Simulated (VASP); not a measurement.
A run of VASP 6.6.1:

The input INCAR:

```
SYSTEM = ZnO
ALGO = Normal
EDIFF = 1E-7
EDIFFG = -0.002
ENCUT = 520
GGA = PS
GGA_COMPAT = .False.
IBRION = 2
ISIF = 2
ISMEAR = 0
LASPH = .True.
LCHARG = .False.
LREAL = .False.
LWAVE = .False.
NELM = 120
NELMIN = 4
NSW = 60
PREC = Accurate
SIGMA = 0.02
```

File KPOINTS:

```
k-points
0
Gamma
  9 9 4
  0 0 0
```

The input POSCAR:

```
ZnO
1.0
    3.2179207091      0.0000000000      0.0000000000
   -1.6089603546      2.7868010815      0.0000000000
    0.0000000000      0.0000000000      5.2924157721
Zn O
2 2
Direct
    0.3333333333      0.6666666667      0.0015311338
    0.6666666667      0.3333333333      0.5015311338
    0.3333333333      0.6666666667      0.3804688662
    0.6666666667      0.3333333333      0.8804688662
```

Potentials or basis: VASP PAW PBE potentials, release 64 (Zn, O).

The run is started by

```console
$ cat potpaw_PBE.64/Zn/POTCAR potpaw_PBE.64/O/POTCAR > POTCAR
$ mpirun -np 1 vasp_std > vasp.out
```

Hardware: 1 thread of Oxide Virtual Turin-like Processor (shared host).

Question: How long does it take, and how much memory?

Answer: Wall time 100 s on 1 thread of Oxide Virtual Turin-like Processor, with other jobs on the host, peak memory 0.14 GiB. Counts: scf iterations 32, k points 36, ion steps 3.
